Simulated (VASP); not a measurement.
Write the native input for VASP 6.6.1 that does the following.

| Property | Result |
| --- | --- |
| Task | single point |
| Functional | PBE |
| Potentials or basis | VASP PAW PBE potentials, release 64 (Li_sv, Si, N) |
| Cutoff | 750 eV |
| k mesh | 4 × 4 × 4 |
| Occupations | gaussian, width 0.2 eV |
| Spin | no spin polarisation |
| Dipole correction | no |
| Further INCAR settings | ALGO = Normal; EDIFF = 1e-06; NBANDS = 26 |

The structure of Li3Si2N3 lies in POSCAR:

```
Li3Si2N3
1.0
    4.1389877266      0.0000000000      0.0000000000
    0.0000000000      4.1389877266      0.0000000000
    0.0000000000      0.0000000000      4.1389877266
Li Si N
3 2 3
Direct
    0.5000000000      0.0000000000      0.0000000000
    0.0000000000      0.5000000000      0.0000000000
    0.0000000000      0.0000000000      0.5000000000
    0.5000000000      0.5000000000      0.5000000000
    0.0000000000      0.0000000000      0.0000000000
    0.0000000000      0.5000000000      0.5000000000
    0.5000000000      0.0000000000      0.5000000000
    0.5000000000      0.5000000000      0.0000000000
```

The cell was generated, and may not be a known phase.

One way to write it, as run:

INCAR

```
ALGO = Normal
EDIFF = 1E-6
ENCUT = 750
GGA = PE
GGA_COMPAT = F
ISIF = 2
ISMEAR = 0
LASPH = T
LCHARG = F
LREAL = F
LWAVE = F
NBANDS = 26
NELM = 120
PREC = Accurate
SIGMA = 0.2
```

KPOINTS

```
k-points
0
Gamma
  4 4 4
```

Potentials or basis: VASP PAW PBE potentials, release 64 (Li_sv, Si, N).

Run with:

```bash
$ cat potpaw_PBE.64/Li_sv/POTCAR potpaw_PBE.64/Si/POTCAR potpaw_PBE.64/N/POTCAR > POTCAR
$ mpirun -np 1 vasp_std > vasp.out
```

Results of the run:

```yaml
Pressure: 0.0 GPa
Band_gap_on_the_k_mesh: zero (bands 16 and 17 overlap by 0.58 eV)
```

Caveat: the k points lie up to 0.38 Å⁻¹ apart, too coarse for converged energies and pressures of a metal.

Wall time 45 s on 1 thread of Intel(R) Xeon(R) Processor (Emerald Rapids) (shared host), peak memory 0.24 GiB.
